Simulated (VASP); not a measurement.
KCl, 2 atoms in the cell. The structure is cubic, space group Fm-3m (No. 225). Conventional cell: a = 6.290 Å, b = 6.290 Å, c = 6.290 Å, α = 90.00°, β = 90.00°, γ = 90.00°. Within 4.1 Å of K (site symmetry m-3m) lie 6 Cl at 3.14 Å. Within 4.1 Å of Cl (site symmetry m-3m) lie 6 K at 3.14 Å. 

* Program: VASP 6.6.1
* Task: G0W0 quasiparticle levels
* Functional: PBE
* Potentials or basis: VASP PAW PBE potentials, release 64 (K_sv_GW, Cl_GW)
* Cutoff: 500 eV
* k mesh: 4 × 4 × 4
* Occupations: gaussian, width 0.01 eV
* Spin: no spin polarisation
* Dipole correction: no
* GW scheme: G0W0
* GW iterations: 1
* Cutoff of the response function: 140
* Frequency points: 96
* Empty bands: 233
* Further INCAR settings: ALGO = EVGW0; EDIFF = 1e-08; NBANDS = 241

Potentials or basis: VASP PAW PBE potentials, release 64 (K_sv_GW, Cl_GW).

Command:

```console
$ cat potpaw_PBE.64/K_sv_GW/POTCAR potpaw_PBE.64/Cl_GW/POTCAR > POTCAR
$ cp INCAR.step1 INCAR
$ mpirun -np 1 vasp_std > vasp.out
$ cp INCAR.step2 INCAR
$ mpirun -np 1 vasp_std > vasp.out
$ cp INCAR.step3 INCAR
$ mpirun -np 1 vasp_std > vasp.out
```

Hardware: 1 thread of AMD EPYC 9R45 96-Core Processor (Zen 5), with other jobs on the host.

Task: How long does it take, and how much memory?

Result: Run time: 4.7 min on 1 thread of AMD EPYC 9R45 96-Core Processor (Zen 5) (shared host), peak memory 0.76 GiB. Counts: k points 8.
